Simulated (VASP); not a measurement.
Write the native input for VASP 6.6.1 that does the following.

```
Task                   : single point
Functional             : PBE
Potentials or basis    : VASP PAW PBE potentials, release 64 (Na_pv, Al, O)
Cutoff                 : 600 eV
k mesh                 : 3 × 3 × 3
Occupations            : gaussian, width 0.15 eV
Spin                   : no spin polarisation
Dipole correction      : no
Further INCAR settings : ALGO = Normal; EDIFF = 1e-06; NBANDS = 30
```

The structure of Na3AlO3 lies in POSCAR:

```
Na3AlO3
1.0
    6.4754115975     -0.0000000035      0.0000000000
   -3.2377057957      5.6078709451      0.0000000000
    0.0000000000      0.0000000000      3.2799963333
Na Al O
3 1 3
Direct
    0.5000287408      0.0000000000      0.0000000000
    0.0000000000      0.5000287408      0.0000000000
    0.4999712592      0.4999712592      0.0000000000
    0.0000000000      0.0000000000      0.0000000000
    0.0000000000      0.0000000000      0.5000000000
    0.3333333333      0.6666666667      0.5003700253
    0.6666666667      0.3333333333      0.4996299747
```

The cell was generated, and may not be a known phase.

These files were run (other wordings do the same):

INCAR

```
SYSTEM = Na3AlO3
PREC     = Accurate       ! precision mode
ENCUT    = 600            ! plane-wave cutoff, eV
EDIFF    = 1E-6           ! SCF threshold, eV
ISMEAR   = 0              ! smearing method
SIGMA    = 0.15           ! smearing width, eV
LREAL    = .FALSE.        ! projectors in reciprocal space
LASPH    = .TRUE.         ! aspherical terms in the spheres
NELM     = 120            ! most SCF steps
ALGO     = Normal         ! electronic algorithm
ISIF     = 2              ! what is computed and relaxed
LWAVE    = .FALSE.        ! write WAVECAR
LCHARG   = .FALSE.        ! write CHGCAR
GGA      = PE             ! functional
NBANDS   = 30             ! bands
GGA_COMPAT= .FALSE.
```

KPOINTS

```
Automatic mesh
0
G
  3 3 3
  0 0 0
```

Potentials or basis: VASP PAW PBE potentials, release 64 (Na_pv, Al, O).

The run is started by

```console
$ cat potpaw_PBE.64/Na_pv/POTCAR potpaw_PBE.64/Al/POTCAR potpaw_PBE.64/O/POTCAR > POTCAR
$ mpirun -np 1 vasp_std > vasp.out
```

Results of the run:

| Item | Value |
| --- | --- |
| Pressure | 0.3 GPa |
| Band gap on the k mesh | zero (filled and empty bands touch) |

Caveat: the k points lie up to 0.64 Å⁻¹ apart; semilocal functionals underestimate gaps, and a narrow one can read as zero.

Run time: 44 s on 1 thread of Intel Xeon 8481C, on a shared host, peak memory 0.27 GiB.
